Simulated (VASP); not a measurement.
Si2Ni:

```
CELL_PARAMETERS angstrom
0.00000 2.69316 2.69316
2.69316 0.00000 2.69316
2.69316 2.69316 0.00000
ATOMIC_POSITIONS crystal
Si 0.25000 0.25000 0.25000
Si 0.75000 0.75000 0.75000
Ni 0.00000 0.00000 0.00000
```

```yaml
Program: VASP 6.6.1
Task: relaxation of cell and atoms
Functional: PBE
Potentials_or_basis: VASP PAW PBE potentials, release 64 (Si, Ni)
Cutoff: 600 eV
k_mesh: 14 × 14 × 14
Occupations: gaussian, width 0.1 eV
Spin: no spin polarisation
```

At the start: pressure 5.2 GPa; volume 13.02 Å³/atom.

**Question.** How do energy, volume and symmetry change on relaxing?

**Answer.** Over 3 steps the energy falls by 6.9 meV/atom and the volume is 13.46 Å³/atom (+3.4 %); space group Fm-3m (No. 225, to 0.1 Å) before and after.

The path:
```
step  energy change (eV)  largest force (eV/Å)  pressure (GPa)  volume (Å³)
   1              0.0000                0.0000            5.16        39.07
   2             -0.0077                0.0000           -3.68        41.49
   3             -0.0207                0.0000           -0.02        40.39
```

Final structure:
```
Si Ni
1.0
     0.00000    2.72322    2.72322
     2.72322    0.00000    2.72322
     2.72322    2.72322    0.00000
Si Ni
2 1
Direct
  0.25000 0.25000 0.25000
  0.75000 0.75000 0.75000
  0.00000 0.00000 0.00000
```

The PBE cell relaxation behind this (3 atoms in its input) took 99 s (wall time) on one MPI rank of AMD EPYC 9R14 (Zen 4). Command: `mpirun -np 1 vasp_std > vasp.out`. The host was shared, so the time is rough.
